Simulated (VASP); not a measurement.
# SnO in VASP: single point with PBE+D3(BJ)

Aim: the single point of SnO with PBE+D3(BJ).

Program: VASP 6.6.1. These are calculated values, not measurements. Logs are shortened: lines on timing, memory, paths and dates and some standing lists are left out, and cuts for length are marked.

## (1) The cell of the first run

The cell holds a slab with vacuum, 8 atoms: a = 3.820 Å, b = 3.820 Å, c = 22.226 Å, α = 90.00°, β = 90.00°, γ = 90.00°.

## (2) Single point, PBE+D3(BJ) (layers slid over each other)

Contents of INCAR:

```
PREC = Accurate
ENCUT = 520
EDIFF = 1E-6
ISMEAR = 0
SIGMA = 0.05
LREAL = False
LASPH = True
NELM = 120
ALGO = Normal
ISIF = 2
LWAVE = False
LCHARG = True
LDIPOL = True
IDIPOL = 3
DIPOL = 0.5 0.5 0.404
GGA = PE
IVDW = 12
LELF = True
LVHAR = True
LVACPOTAV = True
NBANDS = 50
GGA_COMPAT = False
NELMDL = -8
```

Contents of KPOINTS:

```
Automatic mesh
0
Gamma
  7 7 1
```

Contents of POSCAR:

```
SnO
1.0
    3.8201708766      0.0000000000      0.0000000000
    0.0000000000      3.8201708766      0.0000000000
    0.0000000000      0.0000000000     22.2260720666
Sn O
4 4
Direct
    0.5000000000      0.0000000000      0.2024649244
    0.0000000000      0.5000000000      0.3087831270
    0.0000000000      0.8750000000      0.5000000000
    0.5000000000      0.3750000000      0.6063182026
    0.0000000000      0.0000000000      0.2556240257
    0.5000000000      0.5000000000      0.2556240257
    0.5000000000      0.8750000000      0.5531591013
    0.0000000000      0.3750000000      0.5531591013
```

Potentials or basis: VASP PAW PBE potentials, release 64 (Sn_d, O).

The run is started by

```bash
> cat potpaw_PBE.64/Sn_d/POTCAR potpaw_PBE.64/O/POTCAR > POTCAR
> mpirun -np 1 vasp_std > vasp.out
```

OUTCAR:

```text
PREC = Accurate
   ENCUT = 520
   EDIFF = 1E-6
   ISMEAR = 0
   LREAL = False
   LASPH = True
   NELM = 120
   ISIF = 2
   GGA = PE
   IVDW = 12
   NELMDL = -8
 IVDW          = 12

 ion  position               nearest neighbor table
   1  0.500  0.000  0.202-   5 2.25   6 2.25   6 2.25   5 2.25   2 3.59   2 3.59   2 3.59   2 3.59

   2  0.000  0.500  0.309-   5 2.25   6 2.25   5 2.25   6 2.25   1 3.59   1 3.59   1 3.59   1 3.59

   3  0.000  0.875  0.500-   7 2.25   8 2.25   8 2.25   7 2.25   4 3.59   4 3.59   4 3.59   4 3.59

   4  0.500  0.375  0.606-   7 2.25   8 2.25   7 2.25   8 2.25   3 3.59   3 3.59   3 3.59   3 3.59

   5  0.000  0.000  0.256-   2 2.25   2 2.25   1 2.25   1 2.25
   6  0.500  0.500  0.256-   2 2.25   2 2.25   1 2.25   1 2.25
   7  0.500  0.875  0.553-   3 2.25   3 2.25   4 2.25   4 2.25
   8  0.000  0.375  0.553-   3 2.25   3 2.25   4 2.25   4 2.25

  LATTYP: Found a simple tetragonal cell.
 ALAT       =     3.8201708766
 C/A-ratio  =     5.8180832179

  Lattice vectors:

 A1 = (   3.8201708766,   0.0000000000,   0.0000000000)
 A2 = (   0.0000000000,   3.8201708766,   0.0000000000)
 A3 = (   0.0000000000,   0.0000000000,  22.2260720666)

Analysis of symmetry for initial positions (statically):
=====================================================================
 Subroutine PRICEL returns:
 Original cell was already a primitive cell.

 Routine SETGRP: Setting up the symmetry group for a
 simple tetragonal supercell.

 Subroutine GETGRP returns: Found  4 space group operations
 (whereof  2 operations were pure point group operations)
 out of a pool of 16 trial point group operations.

The static configuration has the point symmetry C_1h.
 The point group associated with its full space group is C_2h.

Analysis of symmetry for dynamics (positions and initial velocities):
=====================================================================
 Subroutine PRICEL returns:
 Original cell was already a primitive cell.

 Routine SETGRP: Setting up the symmetry group for a
 simple tetragonal supercell.

 Subroutine GETGRP returns: Found  4 space group operations
 (whereof  2 operations were pure point group operations)
 out of a pool of 16 trial point group operations.

The dynamic configuration has the point symmetry C_1h.
 The point group associated with its full space group is C_2h.

 Subroutine INISYM returns: Found  4 space group operations
 (whereof  2 operations are pure point group operations),
 and found     1 'primitive' translations

----------------------------------------------------------------------------------------

                                     Primitive cell

  volume of cell :     324.3608

  direct lattice vectors                    reciprocal lattice vectors
     3.820170877  0.000000000  0.000000000     0.261768395  0.000000000  0.000000000
     0.000000000  3.820170877  0.000000000     0.000000000  0.261768395  0.000000000
     0.000000000  0.000000000 22.226072067     0.000000000  0.000000000  0.044992205

  length of vectors
     3.820170877  3.820170877 22.226072067     0.261768395  0.261768395  0.044992205

  position of ions in fractional coordinates (direct lattice)
     0.500000000  0.000000000  0.202464924
     0.000000000  0.500000000  0.308783127
     0.000000000  0.875000000  0.500000000
     0.500000000  0.375000000  0.606318203
     0.000000000  0.000000000  0.255624026
     0.500000000  0.500000000  0.255624026
     0.500000000  0.875000000  0.553159101
     0.000000000  0.375000000  0.553159101

  ion indices of the primitive-cell ions
   primitive index   ion index
                 1           1
                 2           2
                 3           3
                 4           4
                 5           5
                 6           6
                 7           7
                 8           8

----------------------------------------------------------------------------------------

 KPOINTS: Automatic mesh

Automatic generation of k-mesh.
 Grid dimensions read from file:
 generate k-points for:    7    7    1

 Generating k-lattice:

  Cartesian coordinates                     Fractional coordinates (reciprocal lattice)
     0.037395485  0.000000000  0.000000000     0.142857143  0.000000000  0.000000000
     0.000000000  0.037395485  0.000000000     0.000000000  0.142857143  0.000000000
     0.000000000  0.000000000  0.044992205     0.000000000  0.000000000  1.000000000

  Length of vectors
     0.037395485  0.037395485  0.044992205

  Shift w.r.t. Gamma in fractional coordinates (k-lattice)
     0.000000000  0.000000000  0.000000000

 Subroutine IBZKPT returns following result:
 ===========================================

 Found     16 irreducible k-points:

 Following reciprocal coordinates:
            Coordinates               Weight
  0.000000  0.000000  0.000000      1.000000
  0.142857  0.000000  0.000000      2.000000
  0.000000  0.142857  0.000000      2.000000
  0.285714  0.000000  0.000000      2.000000
  0.000000  0.285714  0.000000      2.000000
  0.428571  0.000000  0.000000      2.000000
[... 8 lines left out ...]
 -0.285714  0.428571  0.000000      4.000000
  0.428571  0.428571  0.000000      4.000000
   k-points           NKPTS =     16   k-points in BZ     NKDIM =     16   number of bands    NBANDS=     50
   number of dos      NEDOS =    301   number of ions     NIONS =      8
   total plane-waves  NPLWV = 131712
   dimension x,y,z NGX =    28 NGY =   28 NGZ =  168
   dimension x,y,z NGXF=    56 NGYF=   56 NGZF=  336
   ions per type =               4   4
   NGX,Y,Z   is equivalent  to a cutoff of  12.19, 12.19, 12.57 a.u.
   NGXF,Y,Z  is equivalent  to a cutoff of  24.37, 24.37, 25.13 a.u.
 SYSTEM =  unknown system
   PREC   = accura    normal or accurate (medium, high low for compatibility)
   ISTART =      0    job   : 0-new  1-cont  2-samecut
   ICHARG =      2    charge: 1-file 2-atom 10-const
   ISPIN  =      1    spin polarized calculation?
   LNONCOLLINEAR =      F non collinear calculations
   LSORBIT =      F    spin-orbit coupling
   LASPH  =      T    aspherical Exc in radial PAW
   ENCUT  =  520.0 eV  38.22 Ry    6.18 a.u.   7.10  7.10 41.33*2*pi/ulx,y,z
   NELM   =    120;   NELMIN=  2; NELMDL= -8     # of ELM steps
   EDIFF  = 0.1E-05   stopping-criterion for ELM
   LREAL  =      F    real-space projection
   EDIFFG = 0.1E-04   stopping-criterion for IOM
   NSW    =      0    number of steps for IOM
   IBRION =     -1    ionic relax: 0-MD 1-quasi-New 2-CG
   NFREE  =      0    steps in history (QN), initial steepest desc. (CG)
   ISIF   =      2    stress and relaxation
   ISYM   =      2    0-nonsym 1-usesym 2-fastsym
   POTIM  = 0.5000    time-step for ionic-motion
   TEBEG  =    0.0;   TEEND  =   0.0 temperature during run
   PSTRESS=    0.0 pullay stress
   NELECT =      80.0000    total number of electrons
   NUPDOWN=      -1.0000    fix difference up-down
   EMIN   =  10.00;   EMAX   =-10.00  energy-range for DOS
   EFERMI =   0.00;   METHOD = LEGACY
   ISMEAR =     0;   SIGMA  =   0.05  broadening in eV -4-tet -1-fermi 0-gaus
   EFERMI_NEDOS =   21; number of points for ismear=-14 and -15
   IALGO  =     38    algorithm
   IMIX   =      4    mixing-type and parameters
     AMIX     =   0.40;   BMIX     =  1.00
     AMIX_MAG =   1.60;   BMIX_MAG =  1.00
  volume/ion in A,a.u.               =      40.55       273.61
  Fermi-wavevector in a.u.,A,eV,Ry     =   1.026665  1.940115 14.341097  1.054041
  Thomas-Fermi vector in A             =   2.160570
   LORBIT       =      0    0 simple, 1 ext, 2 COOP (PROOUT), +10 PAW based schemes
   GGA     = PE    functional components
   LHFCALC =     F    Hartree Fock is set to
   AEXX    =    0.0000 exact exchange contribution
   IVDW    =    12    specifies the selected vdW correction
   LEPSILON=     F    determine dielectric tensor
   LRPA    =     F    only Hartree local field effects (RPA)
 non-spin polarized calculation
 Gauss-broadening in eV      SIGMA  =   0.05
  energy-cutoff  :      520.00
  volume of cell :      324.36
 maximum number of plane-waves:      8769
   NGX = 15   NGY = 15   NGZ = 83

 dipolmoment           0.000000      0.000000      0.000045 electrons x Angstroem

 number of electron      79.9999970 magnetization

 dipolmoment           0.000000      0.000000     -0.000006 electrons x Angstroem

 Free energy of the ion-electron system (eV)
  ---------------------------------------------------
  ext. energy  EPLUGINS =         0.00000000
  ---------------------------------------------------
  free energy    TOTEN  =       -45.16600878 eV

  energy without entropy =      -45.16600878  energy(sigma->0) =      -45.16600878

 E-fermi :   0.0623     XC(G=0):  -5.3246

 val. band max:       -0.2161537458   @ k =   0.1429   0.1429   0.0000
 cond. band min:       2.2848957589   @ k =   0.4286   0.0000   0.0000
 fundamental gap:      2.5010495047
 Fermi energy:         0.0623319318

 k-point     1 :       0.0000    0.0000    0.0000
  band No.  band energies     occupation
      1     -21.0521      2.00000
      2     -21.0521      2.00000
      3     -20.6915      2.00000
      4     -20.6915      2.00000
      5     -20.6539      2.00000
      6     -20.6536      2.00000
[... 42 lines left out ...]
     49       5.2123      0.00000
     50       5.2267      0.00000

 k-point     2 :       0.1429    0.0000    0.0000
  band No.  band energies     occupation
      1     -21.0432      2.00000
      2     -21.0431      2.00000
      3     -20.6921      2.00000
      4     -20.6921      2.00000
      5     -20.6554      2.00000
      6     -20.6550      2.00000
[... 42 lines left out ...]
     49       5.3823      0.00000
     50       5.5040      0.00000

 k-point     3 :       0.0000    0.1429    0.0000
  band No.  band energies     occupation
      1     -21.0432      2.00000
      2     -21.0431      2.00000
      3     -20.6922      2.00000
      4     -20.6921      2.00000
      5     -20.6557      2.00000
      6     -20.6554      2.00000
[... 42 lines left out ...]
     49       5.4023      0.00000
     50       5.4732      0.00000

 k-point     4 :       0.2857    0.0000    0.0000
  band No.  band energies     occupation
      1     -21.0182      2.00000
      2     -21.0182      2.00000
      3     -20.7886      2.00000
      4     -20.7884      2.00000
      5     -20.6597      2.00000
      6     -20.6595      2.00000
[... 575 lines left out ...]
 k-point    15 :      -0.2857    0.4286    0.0000
  band No.  band energies     occupation
      1     -20.9871      2.00000
      2     -20.9870      2.00000
      3     -20.9450      2.00000
      4     -20.9449      2.00000
      5     -20.6566      2.00000
      6     -20.6565      2.00000
[... 42 lines left out ...]
     49       5.8256      0.00000
     50       6.1372      0.00000

 k-point    16 :       0.4286    0.4286    0.0000
  band No.  band energies     occupation
      1     -20.9929      2.00000
      2     -20.9928      2.00000
      3     -20.9790      2.00000
      4     -20.9789      2.00000
      5     -20.6585      2.00000
      6     -20.6585      2.00000
[... 42 lines left out ...]
     49       6.2556      0.00000
     50       6.3151      0.00000

------------------------ aborting loop because EDIFF is reached ----------------------------------------

 Edisp (eV)   -1.23371

 E8    (eV) :    -0.5454

  FORCE on cell =-STRESS in cart. coord.  units (eV):
  Direction    XX          YY          ZZ          XY          YZ          ZX
  --------------------------------------------------------------------------------------
  -------------------------------------------------------------------------------------
  Total       0.17338     0.23515    -0.03788     0.00000     0.15819     0.00000
  in kB       0.85643     1.16153    -0.18711     0.00000     0.78137     0.00000
  external pressure =        0.61 kB  Pullay stress =        0.00 kB

 VOLUME and BASIS-vectors are now :
 -----------------------------------------------------------------------------
  energy-cutoff  :      520.00
  volume of cell :      324.36
      direct lattice vectors                 reciprocal lattice vectors
     3.820170877  0.000000000  0.000000000     0.261768395  0.000000000  0.000000000
     0.000000000  3.820170877  0.000000000     0.000000000  0.261768395  0.000000000
     0.000000000  0.000000000 22.226072067     0.000000000  0.000000000  0.044992205

 POSITION                                       TOTAL-FORCE (eV/Angst)
 -----------------------------------------------------------------------------------
      1.91009      0.00000      4.50000         0.000000     -0.002988     -0.082770
      0.00000      1.91009      6.86304         0.000000     -0.016886      0.128395
      0.00000      3.34265     11.11304         0.000000      0.016886     -0.128395
      1.91009      1.43256     13.47607         0.000000      0.002988      0.082770
      0.00000      0.00000      5.68152         0.000000     -0.014908      0.005611
      1.91009      1.91009      5.68152         0.000000      0.005873      0.006118
      1.91009      3.34265     12.29455         0.000000     -0.005873     -0.006118
      0.00000      1.43256     12.29455         0.000000      0.014908     -0.005611
 -----------------------------------------------------------------------------------
    total drift:                                0.000000     -0.000000     -0.000326

  FREE ENERGIE OF THE ION-ELECTRON SYSTEM (eV)
  ---------------------------------------------------
  free  energy   TOTEN  =       -46.3997198980 eV

  energy  without entropy=      -46.3997198980  energy(sigma->0) =      -46.39971990

 vacuum level on the upper side and lower side of the slab         4.931         4.931
```

Run time: 11 min. Hardware: 1 thread of Oxide Virtual Turin-like, shared host; peak memory 0.41 GiB.

Results:

```
Free energy                : -46.3997 eV
Largest force              : 0.130 eV/Å
Band gap on the k mesh     : 2.50 eV (least direct gap 2.58 eV)
Dispersion energy per atom : -0.154 eV
```

Forces in eV/Å, atoms in the order of the input:
```
Sn   0.000 -0.003 -0.083
Sn   0.000 -0.017  0.128
Sn   0.000  0.017 -0.128
Sn   0.000  0.003  0.083
O    0.000 -0.015  0.006
O    0.000  0.006  0.006
O    0.000 -0.006 -0.006
O    0.000  0.015 -0.006
```

Levels at points of the mesh, in eV from the valence-band top:
```
           k point  band 36  band 37  band 38  band 39  band 40  band 41  band 42  band 43  band 44  band 45
(0.00, 0.00, 0.00)    -1.93    -1.93    -1.93    -0.57    -0.03     2.55     2.88     2.88     3.78     4.90
```

Caveat: the cell differs from its parent crystal (layers slid over each other); spin-orbit coupling is left out, which moves the levels of the heavy elements.
